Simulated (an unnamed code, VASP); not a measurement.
# Two plane-wave programs on PbSe

```
CELL_PARAMETERS angstrom
0.00000 3.06065 3.06065
3.06065 0.00000 3.06065
3.06065 3.06065 0.00000
ATOMIC_POSITIONS crystal
Pb 0.00000 0.00000 0.00000
Se 0.50000 0.50000 0.50000
```

Alike in both runs: task relaxation of cell and atoms; functional PBEsol; k mesh 10 × 10 × 10; occupations gaussian, width 0.01 eV; no spin polarisation.

|  | VASP | unnamed code |
| --- | --- | --- |
| version | VASP 6.6.1 | unnamed code |
| potentials or method | VASP PAW PBE potentials, release 64 (Pb_d, Se) | scalar-relativistic, plane waves, PAW |
| plane-wave cutoff (eV) | 600 | 420 |
| valence electrons in the cell | 20 | 30 |

```tsv
	VASP	unnamed code	unnamed code less VASP
gap on the k mesh at the Fermi level, each at its own relaxed structure (eV)	0.17	0.17	-0.006
relaxed volume (Å³/atom)	28.44	28.42	-0.020
relaxed length of the cell vector where the two differ most in proportion (Å)	4.317	4.316	-0.0010
```

VASP's potentials were made for PBE, not for PBEsol. VASP's potentials hold 20 valence electrons a cell and the unnamed code's 30, so a difference there can come from the potentials and not from the codes.

Neither program's run includes spin-orbit coupling.

Cost of the runs:

|  | VASP | unnamed code |
| --- | --- | --- |
| wall time | not given | 8.8 s |
| run on | 1 core | 1 thread |
| processor | Intel Xeon 8259CL | Intel Xeon Platinum 8488C (Sapphire Rapids) |
| launch command | `mpirun -np 1 vasp_std > vasp.out` | `dft run input.yaml --threads 1 --pin off --max-ram 4096MiB --backend cpu --events-out ev --progress --plain --runs-dir out` |

Each time is that of a single run on a shared host, so it is rough. The unnamed code's time covers its whole relaxation, of 4 steps. The unnamed code was a development build. These times show the scale of the cost.
